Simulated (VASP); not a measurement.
Input of a VASP 6.6.1 run:

Contents of POSCAR:

```
Fe
1.0
    3.6778763236      0.0000000000      0.0000000000
   -1.8389381618      3.1851343283      0.0000000000
    0.0000000000      0.0000000000      4.1947056031
Fe
4
Direct
    0.0000000000      0.0000000000      0.2500000000
    0.0000000000      0.0000000000      0.7500000000
    0.3333333333      0.6666666667      0.7500000000
    0.6666666667      0.3333333333      0.2500000000
```

Contents of INCAR.step1:

```
SYSTEM = Fe
ALGO     = Normal         ! electronic algorithm
EDIFF    = 1E-4           ! SCF threshold, eV
ENCUT    = 520            ! plane-wave cutoff, eV
GGA      = PE             ! functional
ISMEAR   = 0              ! smearing method
LASPH    = .True.         ! aspherical terms in the spheres
LCHARG   = .False.        ! write CHGCAR
LREAL    = .False.        ! projectors in reciprocal space
LWAVE    = .True.         ! write WAVECAR
NBANDS   = 24             ! bands
NELM     = 100            ! most SCF steps
PREC     = Accurate       ! precision mode
SIGMA    = 0.1            ! smearing width, eV
```

Contents of INCAR.step2:

```
SYSTEM = Fe
ALGO     = Normal         ! electronic algorithm
EDIFF    = 1E-6           ! SCF threshold, eV
ENCUT    = 520            ! plane-wave cutoff, eV
ISIF     = 2              ! what is computed and relaxed
ISMEAR   = 0              ! smearing method
ISTART   = 1            
LASPH    = .True.         ! aspherical terms in the spheres
LCHARG   = .False.        ! write CHGCAR
LMIXTAU  = .True.       
LREAL    = .False.        ! projectors in reciprocal space
LWAVE    = .False.        ! write WAVECAR
METAGGA  = R2SCAN         ! meta-GGA
NBANDS   = 24             ! bands
NELM     = 100            ! most SCF steps
PREC     = Accurate       ! precision mode
SIGMA    = 0.1            ! smearing width, eV
```

The input KPOINTS:

```
k-points
0
Gamma
  6 6 4
  0 0 0
```

Potentials or basis: VASP PAW PBE potentials, release 64 (Fe).

Run with:

```console
$ cat potpaw_PBE.64/Fe/POTCAR > POTCAR
$ cp INCAR.step1 INCAR
$ mpirun -np 1 vasp_std > vasp.out
$ cp INCAR.step2 INCAR
$ mpirun -np 1 vasp_std > vasp.out
```

Question: What does it give for the pressure?

Answer: -0.4 GPa.

Question: What does it give for the band gap on the k mesh?

Answer: Zero (band 16 reaches 5.69 eV, above the bottom of band 17 at 4.71 eV).

Stress tensor (GPa, compression positive):
```
-0.68  0.00  0.00
 0.00 -0.68  0.00
 0.00  0.00  0.19
```

Caveat: the k points lie up to 0.37 Å⁻¹ apart; the PAW data sets were made with another functional, which shifts forces and pressure a little; the run has no spin polarisation. Spin polarisation is off, so any magnetic state and its effect on volume and gap are missing.

Time and hardware: the r2SCAN single point behind this (4 atoms in its input) needed 2.8 min of wall time on one MPI rank of AMD EPYC 7R43 (Zen 3). The host was shared, so the time is rough.
